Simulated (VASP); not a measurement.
Runs of VASP 6.6.1 on Co. The structure is that of space group I4_1/amd (No. 141), or close to it. The cells are those of the table. 

```csv
cell,k mesh,gap on the mesh (eV),pressure (GPa)
"a = 3.277 Å, angles 98.1, 98.1, 136.0°, 2 atoms",17 × 17 × 12,none,-8.1
"a = 3.191 Å, angles 98.1, 98.1, 136.0°, 2 atoms",17 × 17 × 12,none,10.9
"a = 3.318 Å, angles 98.1, 98.1, 136.0°, 2 atoms",17 × 17 × 12,none,-14.6
"a = 3.359 Å, angles 98.1, 98.1, 136.0°, 2 atoms",17 × 17 × 12,none,(b)
"a = 3.234 Å, angles 98.1, 98.1, 136.0°, 2 atoms",17 × 17 × 12,none,(a)
"a = 3.234 Å, angles 98.1, 98.1, 136.0°, 2 atoms",15 × 15 × 10,none,0.1
```

Alike in all rows: task single point; level r2SCAN; potentials or basis VASP PAW PBE potentials, release 64 (Co); no spin polarisation; cutoff (eV) 520; smearing fermi-dirac 0.1 eV.

Question: Estimate the missing entries.

Answer: (a) 0.5; (b) -19.9.

Caveats: the PAW data sets were made with another functional, which shifts forces and pressure a little; the run has no spin polarisation; the cell stands under tension (at least some runs); the cell stands under pressure (at least some runs).

A gap of «none» marks levels without a gap at the run's occupations.

Run times: 6 timed runs behind this (r2SCAN single point; inputs of 2 atoms) took 6.3 to 16 min of wall time each (median 7 min), on one MPI rank of Intel Xeon 6975P-C (Granite Rapids) or Intel Xeon Platinum 8488C (Sapphire Rapids). Launch command: `mpirun -np 1 vasp_std > vasp.out`. The hosts were shared with other jobs.
